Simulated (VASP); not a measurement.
Set up this calculation in VASP 6.6.1, as the native input.

```yaml
Task: relaxation of cell and atoms
Functional: PBE
Potentials_or_basis: VASP PAW PBE potentials, release 64 (Cd, Se, S)
Cutoff: 600 eV
k_mesh: 12 × 12 × 4
Occupations: gaussian, width 0.1 eV
Spin: no spin polarisation
Dipole_correction: no
Further_INCAR_settings: ALGO = Normal; EDIFF = 1e-07; IBRION = 2; EDIFFG = -0.01; NSW = 100; ISIF = 3
```

The structure of Cd3SeS2 lies in POSCAR:

```
Cd3SeS2
1.0
    3.4129936295      0.0000000000      0.0000000000
    0.0000000000      3.4129936295      0.0000000000
    0.0000000000      0.0000000000     10.6873047845
Cd Se S
3 1 2
Direct
    0.5000000000      0.5000000000      0.1894482752
    0.5000000000      0.5000000000      0.5000000000
    0.5000000000      0.5000000000      0.8105517248
    0.0000000000      0.0000000000      0.0000000000
    0.0000000000      0.0000000000      0.3366271377
    0.0000000000      0.0000000000      0.6633728623
```

The cell was generated, and may not be a known phase.

One way to write it, as run:

INCAR

```
PREC = Accurate
ENCUT = 600
EDIFF = 1E-7
ISMEAR = 0
SIGMA = 0.1
LREAL = F
LASPH = T
NELM = 100
ALGO = Normal
ISIF = 3
LWAVE = F
LCHARG = F
GGA = PE
IBRION = 2
NSW = 100
EDIFFG = -0.01
```

KPOINTS

```
Automatic mesh
0
Gamma
  12 12 4
```

Potentials or basis: VASP PAW PBE potentials, release 64 (Cd, Se, S).

Run with:

```sh
$ cat potpaw_PBE.64/Cd/POTCAR potpaw_PBE.64/Se/POTCAR potpaw_PBE.64/S/POTCAR > POTCAR
$ mpirun -np 1 vasp_std > vasp.out
```

Results of the run:

* Relaxed volume: 20.83 Å³/atom
* Relaxed cell: a = 3.424 Å, b = 3.424 Å, c = 10.659 Å, α = 90.00°, β = 90.00°, γ = 90.00°
* Space group after relaxing (to 0.1 Å): P4/mmm (No. 123)
* Energy gained by relaxing: 0.2 meV/atom
* Ionic steps: 5
* Pressure after relaxing: 0.0 GPa
* Largest force after relaxing: 0.004 eV/Å
* Band gap on the k mesh: zero (bands 27 and 28 overlap by 1.05 eV)

It took 20 min on 1 thread of Intel(R) Xeon(R) Platinum 8259CL CPU @ 2.50GHz (Skylake/Cascade Lake) (shared host), peak memory 0.52 GiB.
